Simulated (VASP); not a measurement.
Input of a VASP 6.6.1 run:

POSCAR

```
AcS
1.0
    0.0000000000      3.3869049684      3.3869049684
    3.3869049684      0.0000000000      3.3869049684
    3.3869049684      3.3869049684      0.0000000000
Ac S
1 1
Direct
    0.0000000000      0.0000000000      0.0000000000
    0.2500000000      0.2500000000      0.2500000000
```

File INCAR.step1:

```
SYSTEM = AcS
PREC     = Accurate       ! precision mode
ENCUT    = 520            ! plane-wave cutoff, eV
ISMEAR   = 0              ! smearing method
SIGMA    = 0.05           ! smearing width, eV
LREAL    = .FALSE.        ! projectors in reciprocal space
LASPH    = .TRUE.         ! aspherical terms in the spheres
NELM     = 100            ! most SCF steps
NBANDS   = 16             ! bands
GGA      = PE             ! functional
ALGO     = Normal         ! electronic algorithm
EDIFF    = 1E-4           ! SCF threshold, eV
LWAVE    = .TRUE.         ! write WAVECAR
LCHARG   = .FALSE.        ! write CHGCAR
```

INCAR.step2

```
SYSTEM = AcS
PREC     = Accurate       ! precision mode
ENCUT    = 520            ! plane-wave cutoff, eV
EDIFF    = 1E-6           ! SCF threshold, eV
ISMEAR   = 0              ! smearing method
SIGMA    = 0.05           ! smearing width, eV
LREAL    = .FALSE.        ! projectors in reciprocal space
LASPH    = .TRUE.         ! aspherical terms in the spheres
NELM     = 100            ! most SCF steps
ALGO     = Normal         ! electronic algorithm
ISIF     = 2              ! what is computed and relaxed
LWAVE    = .FALSE.        ! write WAVECAR
LCHARG   = .FALSE.        ! write CHGCAR
METAGGA  = R2SCAN         ! meta-GGA
LMIXTAU  = .TRUE.       
NBANDS   = 16             ! bands
ISTART   = 1
```

The input KPOINTS:

```
regular mesh
0
G
  10 10 10
  0 0 0
```

Potentials or basis: VASP PAW PBE potentials, release 64 (Ac, S).

Run with:

```console
$ cat potpaw_PBE.64/Ac/POTCAR potpaw_PBE.64/S/POTCAR > POTCAR
$ cp INCAR.step1 INCAR
$ mpirun -np 1 vasp_std > vasp.out
$ cp INCAR.step2 INCAR
$ mpirun -np 1 vasp_std > vasp.out
```

Problem. Estimate the band gap on the k mesh.

Solution. Zero (an odd number of electrons rules out a gap without spin polarisation).

Problem. What does it give for the pressure?

Solution. -0.1 GPa.

Caveat: the PAW data sets were made with another functional, which shifts forces and pressure a little; spin-orbit coupling is left out, which moves the levels of the heavy elements; an odd number of electrons without spin polarisation forces a metal; a magnetic or distorted state may lie lower.

Time and hardware: the r2SCAN single point behind this (2 atoms in its input) took 6.9 min of wall time on one MPI rank of AMD EPYC 7R43 (Zen 3). The host was shared, so the time is rough.
